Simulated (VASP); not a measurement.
Wanted: the native input for a VASP 6.6.1 run.

- Task: single point
- Functional: PBE
- Dispersion: D3(BJ)
- Potentials or basis: VASP PAW PBE potentials, release 64 (Si)
- Cutoff: 400 eV
- k mesh: 15 × 15 × 1
- Occupations: gaussian, width 0.1 eV
- Spin: no spin polarisation
- Dipole correction: yes
- Further INCAR settings: ALGO = Normal; EDIFF = 1e-06; NBANDS = 11; NELMDL = -8

The structure of Si lies in POSCAR:

```
Si
1.0
    4.0400000000      0.0000000000      0.0000000000
   -2.0200000000      3.4987426313      0.0000000000
    0.0000000000      0.0000000000     28.0000000000
Si
2
Direct
    0.3333333333      0.6666666667      0.5076607143
    0.6666666667      0.3333333333      0.4923392857
```

The input as run:

INCAR

```
SYSTEM = Si
ALGO = Normal
DIPOL = 0.5 0.5 0.500
EDIFF = 1E-6
ENCUT = 400
GGA = PE
GGA_COMPAT = .False.
IDIPOL = 3
ISIF = 2
ISMEAR = 0
IVDW = 12
LASPH = .True.
LCHARG = .False.
LDIPOL = .True.
LREAL = .False.
LWAVE = .False.
NBANDS = 11
NELM = 120
NELMDL = -8
PREC = Accurate
SIGMA = 0.1
```

KPOINTS

```
k-points
0
Gamma
  15 15 1
  0 0 0
```

Potentials or basis: VASP PAW PBE potentials, release 64 (Si).

Command:

```bash
$ cat potpaw_PBE.64/Si/POTCAR > POTCAR
$ mpirun -np 1 vasp_std > vasp.out
```

Results of the run:

- Largest force: 0.135 eV/Å
- Band gap on the k mesh: zero (filled and empty bands touch)
- Dispersion energy per atom: -0.172 eV

Wall time 3.5 min on 1 thread of Intel Xeon 8481C (shared host), peak memory 0.42 GiB.
